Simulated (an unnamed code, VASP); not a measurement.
Two plane-wave programs on BeZn9Cd2S12

```xyz
24
Lattice="-5.4756 -5.4696 0.0001 -0.0001 5.4696 5.4756 -5.4776 5.4717 -5.4775" Properties=species:S:1:pos:R:3 pbc="T T T"
Be   -5.4725    5.4733   -0.0105
S    -6.8870    4.0513   -4.0671
S    -9.5290    1.4121   -4.0669
S    -6.8745    1.4009   -1.4128
S    -4.2148    4.2115   -1.3051
S    -3.9839    1.4229    1.4783
S    -1.4193    3.9846    1.4752
S    -6.7080    6.7029   -1.2459
S    -9.5292    4.0513   -1.4248
S    -6.7673    4.2115    1.2473
S    -4.2141    6.7624    1.2478
S    -3.9869    3.9845    4.0427
S    -7.0215    1.5448    3.9164
Zn   -8.1349    8.1300    0.0033
Zn   -8.2071   -0.0034   -2.7448
Zn   -5.4644    2.7342   -2.7460
Zn   -2.8092    2.8121   -0.0110
Zn   -8.1341    5.4553   -2.6719
Zn   -5.4587    8.1301   -2.6729
Zn   -8.2075    2.7343   -0.0027
Zn   -5.4734    2.8121    2.6527
Zn   -2.8108    5.4683    2.6514
Cd   -5.5658    0.0920    5.3721
Cd   -5.4153   -0.0521    0.0467
```

Alike in both runs: task single point; functional PBE; k mesh 4 × 4 × 3; occupations gaussian, width 0.02 eV; no spin polarisation.

|  | VASP | unnamed code |
| --- | --- | --- |
| version | VASP 6.6.1 | unnamed code |
| potentials or method | VASP PAW PBE potentials, release 64 (Be, S, Zn, Cd) | scalar-relativistic, plane waves, PAW |
| plane-wave cutoff (eV) | 520 | 420 |
| valence electrons in the cell | 206 | 222 |

```tsv
	VASP	unnamed code	unnamed code less VASP
gap on the k mesh at the Fermi level (eV)	1.92	1.92	-0.005
least direct gap on the mesh (eV)	1.92	1.92	-0.005
pressure (GPa)	0.2	0.0	-0.18
rms of the force components (eV/Å)	0.011	0.008	-0.0030
```

Atom by atom the forces differ by 0.008 eV/Å (rms over components). VASP's potentials hold 206 valence electrons a cell and the unnamed code's 222, so a difference there can come from the potentials and not from the codes.

How long it took:

|  | VASP | unnamed code |
| --- | --- | --- |
| wall time | not given | 94 s |
| run on | 1 MPI rank | 4 threads |
| processor | AMD EPYC 7R13 (Zen 3) | Arm Neoverse V1 |
| GPUs | 1 NVIDIA H100 GPU | none |
| launch command | `mpirun -np 1 vasp_std > vasp.out` | `dft run input.yaml --threads 4 --pin off --max-ram 9216MiB --backend cpu --events-out ev --progress --plain --runs-dir out` |

Each time is that of a single run on a host shared with other jobs, which can slow it. A run may also have computed things that aren't shown. The unnamed code was a development build.
